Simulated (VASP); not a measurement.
The system is AlGa.

```xyz
2
Lattice="0.0000 2.7353 2.7353 2.7353 0.0000 2.7353 2.7353 2.7353 0.0000" Properties=species:S:1:pos:R:3 pbc="T T T"
Al    0.0000    0.0000    0.0000
Ga    1.3676    1.3676    1.3676
```

| Item | Value |
| --- | --- |
| Program | VASP 6.6.1 |
| Task | relaxation of cell and atoms |
| Functional | r2SCAN |
| Potentials or basis | VASP PAW PBE potentials, release 64 (Al, Ga_d) |
| Cutoff | 550 eV |
| k mesh | 6 × 6 × 6 |
| Occupations | fermi-dirac, width 0.1 eV |
| Spin | no spin polarisation |

At the start: pressure 13.8 GPa; volume 20.47 Å³/atom.

Task: Where does the relaxation end?

Result: Over 4 steps the energy falls by 166.1 meV/atom and the volume is 25.10 Å³/atom (+22.7 %); space group F-43m (No. 216, to 0.1 Å) before and after.

The path:
| step | energy change (eV) | largest force (eV/Å) | pressure (GPa) | volume (Å³) |
| --- | --- | --- | --- | --- |
| 1 | 0.0000 | 0.0000 | 13.81 | 40.93 |
| 2 | -0.3199 | 0.0000 | -1.71 | 52.30 |
| 3 | -0.3321 | 0.0000 | 0.12 | 50.01 |
| 4 | -0.3321 | 0.0000 | -0.06 | 50.20 |

Final structure:
```xyz
2
Lattice="0.0000 2.9279 2.9279 2.9279 0.0000 2.9279 2.9279 2.9279 0.0000" Properties=species:S:1:pos:R:3 pbc="T T T"
Al    2.9279    2.9279    0.0000
Ga    1.4640    1.4640    1.4640
```

Caveat: the volume moved by over 15 % at a fixed basis, so the end points are rough; the PAW data sets were made with another functional, which shifts forces and pressure a little.

Run time: the r2SCAN cell relaxation behind this (2 atoms in its input) took 4.3 min (wall time) on one MPI rank of Intel Xeon 8481C. Command: `mpirun -np 1 vasp_std > vasp.out`. The host was shared, so the time is rough.
